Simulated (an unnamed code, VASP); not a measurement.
## One calculation of YMg2O2, two programs

```
Y Mg O
1.0
     3.94280    0.00000    0.00000
     0.00000    3.94280    0.00000
     0.00000    0.00000    5.34830
Y Mg O
1 2 2
Direct
  0.00000 0.00000 0.00000
  0.00000 0.50000 0.50000
  0.50000 0.00000 0.50000
  0.50000 0.50000 0.24000
  0.50000 0.50000 0.76000
```

Change from the starting cell: species swapped into the CeMg2Si2 type (P4/mmm, No. 123).

Alike in both runs: task relaxation of cell and atoms; functional PBE; k mesh 4 × 4 × 4; occupations gaussian, width 0.1 eV; no spin polarisation.

|  | VASP | unnamed code |
| --- | --- | --- |
| version | VASP 6.6.1 | unnamed code |
| potentials or method | VASP PAW PBE potentials, release 64 (Y_sv, Mg, O), cutoff 600 eV | scalar-relativistic, plane waves, PAW |
| valence electrons in the cell | 27 | 43 |

The unnamed code gave:

- gap on the k mesh at the Fermi level, each at its own relaxed structure (eV): none
- relaxed volume (Å³/atom): 13.77
- relaxed cell length with the largest relative difference (Å): 3.527

Problem. Estimate VASP's values.

Solution. gap on the k mesh at the Fermi level, each at its own relaxed structure (eV): none; relaxed volume (Å³/atom): 13.66; relaxed cell length with the largest relative difference (Å): 3.517.

A gap of «none» marks a metal or a gap that the smearing closes. VASP's potentials hold 27 valence electrons a cell and the unnamed code's 43, so a difference there can come from the potentials and not from the codes.

The k mesh is coarse, so the values compare programs but aren't converged. Noted on VASP's run: the volume moved by over 15 %.

Cost of the runs:

- unnamed code: 13 s of wall time on 1 thread of an Arm Neoverse V2, started by `dft run input.yaml --threads 1 --pin off --max-ram 2560MiB --backend cpu --events-out ev --progress --plain --runs-dir out`.

Each time is that of a single run on a host shared with other jobs, which can slow it. The unnamed code's time covers its whole relaxation, of 6 steps. The unnamed code was a development build. These times show the scale of the cost.
